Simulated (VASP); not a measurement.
## CsH: single point with r2SCAN

The system is CsH.

```
Cs H
1.0
     0.00000    3.44304    3.06048
     3.44304    0.00000    3.06048
     3.44304    3.44304    0.00000
Cs H
1 1
Direct
  0.00000 0.00000 0.00000
  0.50000 0.50000 0.50000
```

This cell differs from its parent crystal: strain +0.080 along x and y, -0.040 along z.

```json
{
 "Program": "VASP 6.6.1",
 "Task": "single point",
 "Functional": "r2SCAN",
 "Potentials or basis": "VASP PAW PBE potentials, release 64 (Cs_sv, H)",
 "Cutoff": "520 eV",
 "k mesh": "6 × 6 × 6",
 "Occupations": "gaussian, width 0.05 eV",
 "Spin": "no spin polarisation",
 "Dipole correction": "no",
 "Further INCAR settings": "ALGO = Normal; EDIFF = 1e-07; NBANDS = 12"
}
```

```yaml
Pressure: -0.6 GPa
Band_gap_on_the_k_mesh: 2.71 eV
```

Stress tensor (GPa, compression positive):
```
-1.26  0.00  0.00
 0.00 -1.26  0.00
 0.00  0.00  0.77
```

Levels at points of the mesh, in eV from the valence-band top:
| k point | band 2 | band 3 | band 4 | band 5 | band 6 | band 7 | band 8 | band 9 |
| --- | --- | --- | --- | --- | --- | --- | --- | --- |
| (0.00, 0.00, 0.00) | -8.32 | -8.32 | -8.21 | -1.48 | 5.42 | 5.53 | 5.53 | 5.99 |
| (0.50, 0.00, 0.00) | -8.89 | -8.43 | -8.28 | 0.00 | 2.71 | 4.86 | 5.69 | 7.26 |
| (0.50, 0.50, 0.00) | -8.71 | -8.59 | -8.59 | -0.93 | 3.42 | 6.29 | 8.03 | 8.04 |
| (0.50, 0.00, 0.50) | -8.84 | -8.43 | -8.42 | -0.94 | 3.81 | 5.26 | 7.50 | 8.22 |

Wall time 82 s on 1 thread of Intel Xeon 8481C (shared host), peak memory 0.22 GiB.

Caveat: the cell differs from its parent crystal (strain +0.080 along x and y, -0.040 along z); the PAW data sets were made with another functional, which shifts forces and pressure a little; spin-orbit coupling is left out, which moves the levels of the heavy elements. A k mesh can miss the band edges.
